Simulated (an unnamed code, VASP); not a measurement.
## One calculation of KTaO3, two programs

```
CELL_PARAMETERS angstrom
3.98830 0.00000 0.00000
0.00000 3.98830 0.00000
0.00000 0.00000 3.98830
ATOMIC_POSITIONS crystal
K 0.50000 0.50000 0.50000
Ta 0.00000 0.00000 0.00000
O 0.50000 0.00000 0.00000
O 0.00000 0.50000 0.00000
O 0.00000 0.00000 0.50000
```

Alike in both runs: task electric field gradients; functional r2SCAN; k mesh 6 × 6 × 6; occupations fermi-dirac, width 0.02 eV; no spin polarisation.

|  | VASP | unnamed code |
| --- | --- | --- |
| version | VASP 6.6.1 | unnamed code |
| potentials or method | VASP PAW PBE potentials, release 64 (K_sv, Ta_pv, O) | plane-wave PAW, scalar-relativistic |
| plane-wave cutoff (eV) | 580 | 500 |
| valence electrons in the cell | 38 | 40 |

|  | VASP | unnamed code | unnamed code less VASP |
| --- | --- | --- | --- |
| gap on the k mesh at the Fermi level (eV) | 2.60 | 2.63 | +0.030 |
| pressure (GPa) | 1.1 | 0.3 | -0.79 |
| size of Vzz on the site where it differs most (V/Å²) | 23.4 | 25.0 | +1.54 |

VASP's potentials were made for PBE, not for r2SCAN. VASP's potentials hold 38 valence electrons a cell and the unnamed code's 40, so a difference there can come from the potentials and not from the codes.

Spin-orbit coupling is off throughout.

Time and hardware:

- unnamed code: 18 s of wall time on 1 thread of an Intel Xeon at 2.6 GHz (Ice Lake), started by `dft run input.yaml --threads 1 --pin off --max-ram 2560MiB --backend cpu --events-out ev --progress --plain --runs-dir out`.

Each time is that of a single run on a shared host, so it is rough. A time includes anything else that the run computed. The unnamed code was a development build. These times show the scale of the cost.
